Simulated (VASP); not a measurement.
The system is Hf.

```
CELL_PARAMETERS angstrom
-1.80500 1.80500 1.80500
1.80500 -1.80500 1.80500
1.80500 1.80500 -1.80500
ATOMIC_POSITIONS crystal
Hf 0.00000 0.00000 0.00000
```

This isn't the form of Hf at room conditions, which is hcp.

| Property | Result |
| --- | --- |
| Program | VASP 6.6.1 |
| Task | relaxation of cell and atoms |
| Functional | LDA |
| Potentials or basis | VASP PAW LDA potentials, release 64 (Hf_pv) |
| Cutoff | 500 eV |
| k mesh | 8 × 8 × 8 |
| Occupations | gaussian, width 0.1 eV |
| Spin | no spin polarisation |

At the start: pressure -12.8 GPa; volume 23.52 Å³/atom.

Problem. How do energy, volume and symmetry change on relaxing?

Solution. Over 4 steps the energy falls by 132.8 meV/atom and the volume is 20.53 Å³/atom (-12.7 %); space group Im-3m (No. 229, to 0.1 Å) before and after.

The path:
```
step  energy change (eV)  largest force (eV/Å)  pressure (GPa)  volume (Å³)
   1              0.0000                0.0000          -12.79        23.52
   2              0.0471                0.0000           22.43        17.69
   3             -0.1326                0.0000           -0.57        20.62
   4             -0.1328                0.0000           -0.06        20.53
```

Final structure:
```
CELL_PARAMETERS angstrom
-1.72491 1.72491 1.72491
1.72491 -1.72491 1.72491
1.72491 1.72491 -1.72491
ATOMIC_POSITIONS crystal
Hf 0.00000 0.00000 0.00000
```

The LDA cell relaxation behind this took 11 s on one MPI rank of Intel Xeon 8481C. Command: `mpirun -np 1 vasp_std > vasp.out`. The host was shared with other jobs, which can slow a run.
